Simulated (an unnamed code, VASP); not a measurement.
**One calculation of TaSi2, two programs**

Contents of POSCAR:

```
TaSi2
1.0
    4.5182925375      0.0000000000      0.0000000000
    0.0000000000      4.5182925375      0.0000000000
    0.0000000000      0.0000000000      4.5182925375
Ta Si
2 4
Direct
    0.0000000000      0.0000000000      0.0000000000
    0.5000000000      0.5000000000      0.5000000000
    0.2500000000      0.2500000000      0.2500000000
    0.2500000000      0.7500000000      0.7500000000
    0.7500000000      0.7500000000      0.2500000000
    0.7500000000      0.2500000000      0.7500000000
```

The input INCAR.step1:

```
  PREC = Accurate
  ENCUT = 600
  ISMEAR = 0
  SIGMA = 0.1
  LREAL = F
  LASPH = T
  NELM = 100
  GGA = PE
  ALGO = Normal
  EDIFF = 1E-4
  LWAVE = T
  LCHARG = F
```

File INCAR.step2:

```
  PREC = Accurate
  ENCUT = 600
  EDIFF = 1E-6
  ISMEAR = 0
  SIGMA = 0.1
  LREAL = F
  LASPH = T
  NELM = 100
  ALGO = Normal
  ISIF = 3
  LWAVE = F
  LCHARG = F
  METAGGA = R2SCAN
  LMIXTAU = T
  IBRION = 2
  NSW = 90
  EDIFFG = -0.04
  ISTART = 1
```

KPOINTS

```
regular mesh
0
Gamma
  4 4 4
```

Input for the unnamed code:

```yaml
crystal:
  lattice:
    - [4.5182925375, 0.0, 0.0]
    - [0.0, 4.5182925375, 0.0]
    - [0.0, 0.0, 4.5182925375]
  atoms:
    - { symbol: Ta, position: [0.0, 0.0, 0.0] }
    - { symbol: Ta, position: [0.5, 0.5, 0.5] }
    - { symbol: Si, position: [0.25, 0.25, 0.25] }
    - { symbol: Si, position: [0.25, 0.75, 0.75] }
    - { symbol: Si, position: [0.75, 0.75, 0.25] }
    - { symbol: Si, position: [0.75, 0.25, 0.75] }
basis:
  ecutwfc: 500
kpoints:
  mp_grid: { grid: [4, 4, 4] }
hamiltonian:
  xc: r2scan
scf:
  occupations: { method: gaussian, width: 0.1 }
  lower_state_search: "off"
output:
  forces: true
  stress: true
  eigenvalues: true
relax:
  adjacent_minimum: "off"
  f_tol: 0.04
  max_steps: 70
  cell: { stress_tol: 0.4 }
```

Alike in both runs: task relaxation of cell and atoms; functional r2SCAN; k mesh 4 × 4 × 4; occupations gaussian, width 0.1 eV; no spin polarisation.

```csv
,VASP,unnamed code
version,VASP 6.6.1,unnamed code
potentials or method,"VASP PAW PBE potentials, release 64 (Ta_pv, Si), cutoff 600 eV","scalar-relativistic, plane waves, PAW"
valence electrons in the cell,38,42
```

VASP gave:

| Quantity | Value |
| --- | --- |
| gap on the k mesh at the Fermi level, each at its own relaxed structure (eV) | none |
| relaxed volume (Å³/atom) | 29.68 |
| relaxed cell length with the largest relative difference (Å) | 5.626 |

Q: Which values does the unnamed code return?

A: gap on the k mesh at the Fermi level, each at its own relaxed structure (eV): none; relaxed volume (Å³/atom): 29.60; relaxed cell length with the largest relative difference (Å): 5.621.

VASP's potentials were made for PBE, not for r2SCAN. A gap of «none» marks a metal or a gap that the smearing closes. VASP's potentials hold 38 valence electrons a cell and the unnamed code's 42, so a difference there can come from the potentials and not from the codes.

Neither program's run includes spin-orbit coupling. Noted on VASP's run: the volume moved by over 15 %.

Cost of the runs:

- unnamed code: 17 s of wall time on 1 thread of an AMD EPYC 9R45 (Zen 5), started by `dft run input.yaml --threads 1 --pin off --max-ram 3072MiB --backend cpu --events-out ev --progress --plain --runs-dir out`.

Each run was timed once on a shared host, so it is rough. The unnamed code's time covers its whole relaxation, of 8 steps. The unnamed code was a development build. These times show the scale of the cost.
